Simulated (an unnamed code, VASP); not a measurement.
# KCdF3 in VASP and in the unnamed code

```xyz
5
Lattice="4.3821 0.0000 0.0000 0.0000 4.3821 0.0000 0.0000 0.0000 4.3821" Properties=species:S:1:pos:R:3 pbc="T T T"
K     0.0000    0.0000    0.0000
Cd    2.1910    2.1910    2.1910
F    -0.1750    2.1910    2.1910
F     2.0160    0.0000    2.1910
F     2.0160    2.1910    0.0000
```

Change from the starting cell: all F atoms moved +0.175 Å, as atom 3 towards its neighbour atom 2 (Cd) at 2.191 Å.

Alike in both runs: task single point; functional LDA; k mesh 6 × 6 × 6; occupations gaussian, width 0.05 eV; no spin polarisation.

```csv
,VASP,unnamed code
version,VASP 6.6.1,unnamed code
potentials or method,"VASP PAW LDA potentials, release 64 (K_sv, Cd_sv_GW, F)","scalar-relativistic, plane waves, PAW"
plane-wave cutoff (eV),700,420
valence electrons in the cell,50,50
```

VASP gave:

- gap on the k mesh at the Fermi level (eV): 2.84
- least direct gap on the mesh (eV): 4.48
- pressure (GPa): -2.5
- traceless stress, the component that is largest in VASP (GPa): 2.56
- rms of the force components (eV/Å): 0.668

Task: What did the unnamed code give for the same quantities?

Result: gap on the k mesh at the Fermi level (eV): 2.83; least direct gap on the mesh (eV): 4.47; pressure (GPa): -2.4; traceless stress, the component that is largest in VASP (GPa): 2.52; rms of the force components (eV/Å): 0.651.

LDA's correlation is that of Perdew and Zunger in VASP and of Perdew and Wang (1992) in the unnamed code. Atom by atom the forces differ by 0.018 eV/Å (rms over components).
